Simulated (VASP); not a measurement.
A run of VASP 6.6.1:

File INCAR:

```
PREC = Accurate ; ENCUT = 600
EDIFF = 1E-6 ; ISMEAR = 0
SIGMA = 0.2 ; LREAL = F
LASPH = T ; NELM = 120
ALGO = Normal ; ISIF = 2
LWAVE = F ; LCHARG = F
GGA = PE ; NBANDS = 35
GGA_COMPAT = F
```

KPOINTS

```
regular mesh
0
Gamma
  3 3 4
```

Contents of POSCAR:

```
Be3ZnSe
1.0
    5.7312323071      0.0000000000      0.0000000000
    0.0000000000      5.7312323071      0.0000000000
    0.0000000000      0.0000000000      4.4136486093
Be Zn Se
6 2 2
Direct
    0.8600479515      0.6399520485      0.5000000000
    0.6399520485      0.1399520485      0.5000000000
    0.5000000000      0.5000000000      0.0000000000
    0.0000000000      0.0000000000      0.0000000000
    0.1399520485      0.3600479515      0.5000000000
    0.3600479515      0.8600479515      0.5000000000
    0.5000000000      0.5000000000      0.5000000000
    0.0000000000      0.0000000000      0.5000000000
    0.0000000000      0.5000000000      0.0000000000
    0.5000000000      0.0000000000      0.0000000000
```

Potentials or basis: VASP PAW PBE potentials, release 64 (Be, Zn, Se).

The run is started by

```console
$ cat potpaw_PBE.64/Be/POTCAR potpaw_PBE.64/Zn/POTCAR potpaw_PBE.64/Se/POTCAR > POTCAR
$ mpirun -np 1 vasp_std > vasp.out
```

Hardware: 1 thread of Intel Xeon 8481C (shared host).

Estimate the wall time of this run.

Wall time 33 s on 1 thread of Intel Xeon 8481C, on a shared host, peak memory 0.29 GiB. Counts: scf iterations 12, k points 9.
